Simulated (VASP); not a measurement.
A run of VASP 6.6.1 is set up as follows.

The input INCAR:

```
SYSTEM = Mn
PREC     = Accurate       ! precision mode
ENCUT    = 520            ! plane-wave cutoff, eV
EDIFF    = 1E-7           ! SCF threshold, eV
ISMEAR   = -1             ! smearing method
SIGMA    = 0.1            ! smearing width, eV
LREAL    = .FALSE.        ! projectors in reciprocal space
LASPH    = .TRUE.         ! aspherical terms in the spheres
NELM     = 100            ! most SCF steps
ALGO     = Normal         ! electronic algorithm
ISIF     = 2              ! what is computed and relaxed
LWAVE    = .FALSE.        ! write WAVECAR
LCHARG   = .FALSE.        ! write CHGCAR
GGA      = PE             ! functional
NBANDS   = 26             ! bands
```

The input KPOINTS:

```
regular mesh
0
G
  12 12 17
  0 0 0
```

POSCAR

```
Mn
1.0
    3.9061941644      0.0000000000      0.0000000000
   -1.9530970822      3.3828633785      0.0000000000
    0.0000000000      0.0000000000      2.4499825464
Mn
3
Direct
    0.0000000000      0.0000000000      0.0000000000
    0.3333333333      0.6666666667      0.5000000000
    0.6666666667      0.3333333333      0.5000000000
```

Potentials or basis: VASP PAW PBE potentials, release 64 (Mn_pv).

Launch:

```bash
$ cat potpaw_PBE.64/Mn_pv/POTCAR > POTCAR
$ mpirun -np 1 vasp_std > vasp.out
```

(1) What does it give for the pressure?

## Answers

(1) 0.0 GPa.

Caveat: the run has no spin polarisation.

The PBE single point behind this (3 atoms in its input) took 78 s of wall time on one MPI rank of Intel Xeon 6975P-C (Granite Rapids). The host was shared, so the time is rough.
